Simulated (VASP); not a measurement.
Input of a VASP 6.6.1 run:

INCAR

```
SYSTEM = FePt
  ALGO = Normal
  EDIFF = 1E-7
  ENCUT = 520
  GGA = PE
  ISIF = 2
  ISMEAR = -1
  ISPIN = 2
  LASPH = .TRUE.
  LCHARG = .FALSE.
  LMAXMIX = 4
  LORBIT = 11
  LREAL = .FALSE.
  LWAVE = .FALSE.
  MAGMOM = 4.5 0
  NBANDS = 20
  NELM = 150
  PREC = Accurate
  SIGMA = 0.05
```

The input KPOINTS:

```
k-points
0
G
  8 8 6
  0 0 0
```

File POSCAR:

```
FePt
1.0
    2.7052209258      0.0000000000      0.0000000000
    0.0000000000      2.7052209258      0.0000000000
    0.0000000000      0.0000000000      3.6950328048
Fe Pt
1 1
Direct
    0.0000000000      0.0000000000      0.0000000000
    0.5000000000      0.5000000000      0.5000000000
```

Potentials or basis: VASP PAW PBE potentials, release 64 (Fe, Pt).

Run with:

```console
$ cat potpaw_PBE.64/Fe/POTCAR potpaw_PBE.64/Pt/POTCAR > POTCAR
$ mpirun -np 1 vasp_std > vasp.out
```

Q: Estimate the pressure.

A: 8.0 GPa.

Q: Predict the net moment.

A: 3.31 μB per cell.

Q: Predict the site moments.

A: Fe +2.92; Pt +0.36 μB.

Stress tensor (GPa, compression positive):
```
7.68 0.00 0.00
0.00 7.68 0.00
0.00 0.00 8.56
```

Caveat: the cell stands under pressure.

The PBE single point behind this (2 atoms in its input) took 67 s of wall time on one MPI rank of Intel Xeon (Emerald Rapids). The host was shared with other jobs.
